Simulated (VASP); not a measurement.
# C (Fd-3m) in VASP: single point with PBE

Aim: the single point of C with PBE.

Everything below comes from runs of VASP 6.6.1. Logs are shortened: lines on timing, memory, paths and dates and some standing lists are left out, and cuts for length are marked.

## 1. The cell of the first run

The structure is cubic, space group Fd-3m (No. 227). The conventional cell has a = 3.572 Å, b = 3.572 Å, c = 3.572 Å, α = 90.00°, β = 90.00°, γ = 90.00°. Within 2.1 Å of C (site symmetry -43m) lie 4 C at 1.55 Å.

## 2. Single point, PBE

Input file INCAR:

```
  ALGO = Normal
  EDIFF = 1E-7
  ENCUT = 520
  GGA = PE
  ISIF = 2
  ISMEAR = 0
  LASPH = True
  LCHARG = False
  LREAL = False
  LWAVE = False
  NBANDS = 26
  NELM = 100
  PREC = Accurate
  SIGMA = 0.01
```

Input file KPOINTS:

```
k-points
0
Gamma
  6 6 6
```

Input file POSCAR:

```
C
1.0
    3.5716705165      0.0000000000      0.0000000000
    0.0000000000      3.5716705165      0.0000000000
    0.0000000000      0.0000000000      3.5716705165
C
8
Direct
    0.0000000000      0.0000000000      0.0000000000
    0.0000000000      0.5000000000      0.5000000000
    0.5000000000      0.0000000000      0.5000000000
    0.5000000000      0.5000000000      0.0000000000
    0.2500000000      0.2500000000      0.2500000000
    0.2500000000      0.7500000000      0.7500000000
    0.7500000000      0.2500000000      0.7500000000
    0.7500000000      0.7500000000      0.2500000000
```

Potentials or basis: VASP PAW PBE potentials, release 64 (C).

Run with:

```bash
$ cat potpaw_PBE.64/C/POTCAR > POTCAR
$ mpirun -np 1 vasp_std > vasp.out
```

OUTCAR:

```text
EDIFF = 1E-7
   ENCUT = 520
   GGA = PE
   ISIF = 2
   ISMEAR = 0
   LASPH = True
   LREAL = False
   NELM = 100
   PREC = Accurate

 ion  position               nearest neighbor table
   1  0.000  0.000  0.000-   5 1.55   6 1.55   7 1.55   8 1.55
   2  0.000  0.500  0.500-   5 1.55   6 1.55   7 1.55   8 1.55
   3  0.500  0.000  0.500-   5 1.55   6 1.55   7 1.55   8 1.55
   4  0.500  0.500  0.000-   5 1.55   6 1.55   7 1.55   8 1.55
   5  0.250  0.250  0.250-   1 1.55   2 1.55   3 1.55   4 1.55
   6  0.250  0.750  0.750-   1 1.55   2 1.55   3 1.55   4 1.55
   7  0.750  0.250  0.750-   1 1.55   2 1.55   3 1.55   4 1.55
   8  0.750  0.750  0.250-   1 1.55   2 1.55   3 1.55   4 1.55

  LATTYP: Found a simple cubic cell.
 ALAT       =     3.5716705165

  Lattice vectors:

 A1 = (   3.5716705165,   0.0000000000,   0.0000000000)
 A2 = (   0.0000000000,   3.5716705165,   0.0000000000)
 A3 = (   0.0000000000,   0.0000000000,   3.5716705165)

Analysis of symmetry for initial positions (statically):
=====================================================================
 Subroutine PRICEL returns following result:

  LATTYP: Found a face centered cubic cell.
 ALAT       =     3.5716705165

  Lattice vectors:

 A1 = (   1.7858352582,  -1.7858352582,   0.0000000000)
 A2 = (   1.7858352582,   0.0000000000,   1.7858352582)
 A3 = (   0.0000000000,  -1.7858352582,   1.7858352583)

   4 primitive cells build up your supercell.

 Routine SETGRP: Setting up the symmetry group for a
 simple cubic supercell.

 Subroutine GETGRP returns: Found 48 space group operations
 (whereof 24 operations were pure point group operations)
 out of a pool of 48 trial point group operations.

The static configuration has the point symmetry T_d .
 The point group associated with its full space group is O_h .

Analysis of symmetry for dynamics (positions and initial velocities):
=====================================================================
 Subroutine PRICEL returns following result:

  LATTYP: Found a face centered cubic cell.
 ALAT       =     3.5716705165

  Lattice vectors:

 A1 = (   1.7858352582,  -1.7858352582,   0.0000000000)
 A2 = (   1.7858352582,   0.0000000000,   1.7858352582)
 A3 = (   0.0000000000,  -1.7858352582,   1.7858352583)

   4 primitive cells build up your supercell.

 Routine SETGRP: Setting up the symmetry group for a
 simple cubic supercell.

 Subroutine GETGRP returns: Found 48 space group operations
 (whereof 24 operations were pure point group operations)
 out of a pool of 48 trial point group operations.

The dynamic configuration has the point symmetry T_d .
 The point group associated with its full space group is O_h .

 Subroutine INISYM returns: Found 48 space group operations
 (whereof 24 operations are pure point group operations),
 and found     4 'primitive' translations

----------------------------------------------------------------------------------------

                                     Primitive cell

  volume of cell :      11.3908

  direct lattice vectors                    reciprocal lattice vectors
     1.785835258 -1.785835258  0.000000000     0.279981033 -0.279981033 -0.279981033
     1.785835258  0.000000000  1.785835258     0.279981033  0.279981033  0.279981033
     0.000000000 -1.785835258  1.785835258    -0.279981033 -0.279981033  0.279981033

  length of vectors
     2.525552442  2.525552442  2.525552442     0.484941374  0.484941374  0.484941374

  position of ions in fractional coordinates (direct lattice)
     0.000000000  0.000000000  0.000000000
     0.750000000  0.750000000  0.750000000

  ion indices of the primitive-cell ions
   primitive index   ion index
                 1           1
                 2           5

----------------------------------------------------------------------------------------

 KPOINTS: k-points

Automatic generation of k-mesh.
 Grid dimensions read from file:
 generate k-points for:    6    6    6

 Generating k-lattice:

  Cartesian coordinates                     Fractional coordinates (reciprocal lattice)
     0.046663505  0.000000000  0.000000000     0.166666667  0.000000000  0.000000000
     0.000000000  0.046663505  0.000000000     0.000000000  0.166666667  0.000000000
     0.000000000  0.000000000  0.046663505     0.000000000  0.000000000  0.166666667

  Length of vectors
     0.046663505  0.046663505  0.046663505

  Shift w.r.t. Gamma in fractional coordinates (k-lattice)
     0.000000000  0.000000000  0.000000000

 Subroutine IBZKPT returns following result:
 ===========================================

 Found     20 irreducible k-points:

 Following reciprocal coordinates:
            Coordinates               Weight
  0.000000  0.000000  0.000000      1.000000
  0.166667  0.000000  0.000000      6.000000
  0.333333  0.000000  0.000000      6.000000
  0.500000  0.000000  0.000000      3.000000
  0.166667  0.166667  0.000000     12.000000
  0.333333  0.166667  0.000000     24.000000
[... 12 lines left out ...]
  0.500000  0.500000  0.333333      6.000000
  0.500000  0.500000  0.500000      1.000000
   k-points           NKPTS =     20   k-points in BZ     NKDIM =     20   number of bands    NBANDS=     26
   number of dos      NEDOS =    301   number of ions     NIONS =      8
   total plane-waves  NPLWV =  21952
   dimension x,y,z NGX =    28 NGY =   28 NGZ =   28
   dimension x,y,z NGXF=    56 NGYF=   56 NGZF=   56
   ions per type =               8
   NGX,Y,Z   is equivalent  to a cutoff of  13.03, 13.03, 13.03 a.u.
   NGXF,Y,Z  is equivalent  to a cutoff of  26.07, 26.07, 26.07 a.u.
 SYSTEM =  unknown system
   PREC   = accura    normal or accurate (medium, high low for compatibility)
   ISTART =      0    job   : 0-new  1-cont  2-samecut
   ICHARG =      2    charge: 1-file 2-atom 10-const
   ISPIN  =      1    spin polarized calculation?
   LNONCOLLINEAR =      F non collinear calculations
   LSORBIT =      F    spin-orbit coupling
   LASPH  =      T    aspherical Exc in radial PAW
   ENCUT  =  520.0 eV  38.22 Ry    6.18 a.u.   6.64  6.64  6.64*2*pi/ulx,y,z
   NELM   =    100;   NELMIN=  2; NELMDL= -5     # of ELM steps
   EDIFF  = 0.1E-06   stopping-criterion for ELM
   LREAL  =      F    real-space projection
   EDIFFG = 0.1E-05   stopping-criterion for IOM
   NSW    =      0    number of steps for IOM
   IBRION =     -1    ionic relax: 0-MD 1-quasi-New 2-CG
   NFREE  =      0    steps in history (QN), initial steepest desc. (CG)
   ISIF   =      2    stress and relaxation
   ISYM   =      2    0-nonsym 1-usesym 2-fastsym
   POTIM  = 0.5000    time-step for ionic-motion
   TEBEG  =    0.0;   TEEND  =   0.0 temperature during run
   PSTRESS=    0.0 pullay stress
   NELECT =      32.0000    total number of electrons
   NUPDOWN=      -1.0000    fix difference up-down
   EMIN   =  10.00;   EMAX   =-10.00  energy-range for DOS
   EFERMI =   0.00;   METHOD = LEGACY
   ISMEAR =     0;   SIGMA  =   0.01  broadening in eV -4-tet -1-fermi 0-gaus
   EFERMI_NEDOS =   21; number of points for ismear=-14 and -15
   IALGO  =     38    algorithm
   IMIX   =      4    mixing-type and parameters
     AMIX     =   0.40;   BMIX     =  1.00
     AMIX_MAG =   1.60;   BMIX_MAG =  1.00
  volume/ion in A,a.u.               =       5.70        38.43
  Fermi-wavevector in a.u.,A,eV,Ry     =   1.455191  2.749913 28.811450  2.117582
  Thomas-Fermi vector in A             =   2.572255
   LORBIT       =      0    0 simple, 1 ext, 2 COOP (PROOUT), +10 PAW based schemes
   GGA     = PE    functional components
   LHFCALC =     F    Hartree Fock is set to
   AEXX    =    0.0000 exact exchange contribution
   IVDW    =     0    specifies the selected vdW correction
   LEPSILON=     F    determine dielectric tensor
   LRPA    =     F    only Hartree local field effects (RPA)
 non-spin polarized calculation
 Gauss-broadening in eV      SIGMA  =   0.01
  energy-cutoff  :      520.00
  volume of cell :       45.56
 maximum number of plane-waves:      1253
 NGX is ok and might be reduce to    28

 number of electron      31.9999996 magnetization

 Free energy of the ion-electron system (eV)
  ---------------------------------------------------
  ext. energy  EPLUGINS =         0.00000000
  ---------------------------------------------------
  free energy    TOTEN  =       -72.74290881 eV

  energy without entropy =      -72.74290881  energy(sigma->0) =      -72.74290881

 E-fermi :   9.7237     XC(G=0): -13.2301

 val. band max:        9.6700814397   @ k =   0.0000   0.0000   0.0000
 cond. band min:      13.8138282808   @ k =   0.3333   0.0000   0.0000
 fundamental gap:      4.1437468411
 Fermi energy:         9.7236512950

 k-point     1 :       0.0000    0.0000    0.0000
  band No.  band energies     occupation
      1     -11.7515      2.00000
      2      -3.0639      2.00000
      3      -3.0639      2.00000
      4      -3.0639      2.00000
      5      -3.0639      2.00000
      6      -3.0639      2.00000
[... 18 lines left out ...]
     25      15.2487      0.00000
     26      22.9073      0.00000

 k-point     2 :       0.1667    0.0000    0.0000
  band No.  band energies     occupation
      1     -11.4958      2.00000
      2      -5.5812      2.00000
      3      -2.9061      2.00000
      4      -2.9061      2.00000
      5      -2.9061      2.00000
      6      -2.9061      2.00000
[... 18 lines left out ...]
     25      16.3742      0.00000
     26      23.0335      0.00000

 k-point     3 :       0.3333    0.0000    0.0000
  band No.  band energies     occupation
      1     -10.7322      2.00000
      2      -7.7418      2.00000
      3      -2.5243      2.00000
      4      -2.5243      2.00000
      5      -2.5243      2.00000
      6      -2.5243      2.00000
[... 18 lines left out ...]
     25      18.6683      0.00000
     26      22.3098      0.00000

 k-point     4 :       0.5000    0.0000    0.0000
  band No.  band energies     occupation
      1      -9.4729      2.00000
      2      -9.4729      2.00000
      3      -2.2797      2.00000
      4      -2.2797      2.00000
      5      -2.2797      2.00000
      6      -2.2797      2.00000
[... 18 lines left out ...]
     25      21.2206      0.00000
     26      21.2209      0.00000

 k-point     5 :       0.1667    0.1667    0.0000
  band No.  band energies     occupation
      1     -11.2408      2.00000
      2      -5.3676      2.00000
      3      -5.3676      2.00000
      4      -2.9721      2.00000
      5      -2.6052      2.00000
      6      -0.3072      2.00000
[... 18 lines left out ...]
     25      17.5503      0.00000
     26      23.2506      0.00000

 k-point     6 :       0.3333    0.1667    0.0000
  band No.  band energies     occupation
      1     -10.4797      2.00000
      2      -7.5053      2.00000
      3      -4.7585      2.00000
      4      -3.1697      2.00000
      5      -1.9972      2.00000
      6      -0.5168      2.00000
[... 311 lines left out ...]
 k-point    17 :       0.3333    0.3333    0.3333
  band No.  band energies     occupation
      1      -8.7441      2.00000
      2      -6.0176      2.00000
      3      -6.0176      2.00000
      4      -6.0176      2.00000
      5      -2.3045      2.00000
      6      -2.3045      2.00000
[... 18 lines left out ...]
     25      20.3638      0.00000
     26      20.8444      0.00000

 k-point    18 :       0.5000    0.3333    0.3333
  band No.  band energies     occupation
      1      -7.5537      2.00000
      2      -7.5537      2.00000
      3      -5.5482      2.00000
      4      -5.5482      2.00000
      5      -3.1943      2.00000
      6      -3.1943      2.00000
[... 18 lines left out ...]
     25      19.0425      0.00000
     26      19.0425      0.00000

 k-point    19 :       0.5000    0.5000    0.3333
  band No.  band energies     occupation
      1      -6.4869      2.00000
      2      -6.4869      2.00000
      3      -6.4869      2.00000
      4      -6.4869      2.00000
      5      -2.7230      2.00000
      6      -2.7230      2.00000
[... 18 lines left out ...]
     25      19.0867      0.00000
     26      19.0867      0.00000

 k-point    20 :       0.5000    0.5000    0.5000
  band No.  band energies     occupation
      1      -5.9993      2.00000
      2      -5.9993      2.00000
      3      -5.9993      2.00000
      4      -5.9993      2.00000
      5      -3.6560      2.00000
      6      -3.6560      2.00000
[... 18 lines left out ...]
     25      18.4622      0.00000
     26      18.4622      0.00000

------------------------ aborting loop because EDIFF is reached ----------------------------------------

  FORCE on cell =-STRESS in cart. coord.  units (eV):
  Direction    XX          YY          ZZ          XY          YZ          ZX
  --------------------------------------------------------------------------------------
  -------------------------------------------------------------------------------------
  Total        0.1803478      0.1803478      0.1803478     -0.0000000     -0.0000000      0.0000000
  in kB        6.3417230      6.3417230      6.3417230     -0.0000000     -0.0000000      0.0000000
  external PRESSURE =       6.3417230 kB  Pullay stress =       0.0000000 kB

 VOLUME and BASIS-vectors are now :
 -----------------------------------------------------------------------------
  energy-cutoff  :      520.00
  volume of cell :       45.56
      direct lattice vectors                 reciprocal lattice vectors
     3.571670516  0.000000000  0.000000000     0.279981033  0.000000000  0.000000000
     0.000000000  3.571670516  0.000000000     0.000000000  0.279981033  0.000000000
     0.000000000  0.000000000  3.571670516     0.000000000  0.000000000  0.279981033

 POSITION                                       TOTAL-FORCE (eV/Angst)
 -----------------------------------------------------------------------------------
      0.00000      0.00000      0.00000         0.000000     -0.000000      0.000000
      0.00000      1.78584      1.78584         0.000000      0.000000      0.000000
      1.78584      0.00000      1.78584        -0.000000      0.000000      0.000000
      1.78584      1.78584      0.00000         0.000000     -0.000000      0.000000
      0.89292      0.89292      0.89292         0.000000     -0.000000     -0.000000
      0.89292      2.67875      2.67875        -0.000000      0.000000     -0.000000
      2.67875      0.89292      2.67875        -0.000000     -0.000000      0.000000
      2.67875      2.67875      0.89292         0.000000     -0.000000     -0.000000
 -----------------------------------------------------------------------------------
    total drift:                                0.000000      0.000000      0.000000

  FREE ENERGIE OF THE ION-ELECTRON SYSTEM (eV)
  ---------------------------------------------------
  free  energy   TOTEN  =       -72.7429088063 eV

  energy  without entropy=      -72.7429088063  energy(sigma->0) =      -72.74290881
```

It took 27 s on 1 thread of AMD EPYC 7R43 (Zen 3), shared host; peak memory 0.12 GiB.

Results:

```yaml
Free_energy: -72.7429 eV
Pressure: 0.6 GPa
Band_gap_on_the_k_mesh: 4.14 eV
```
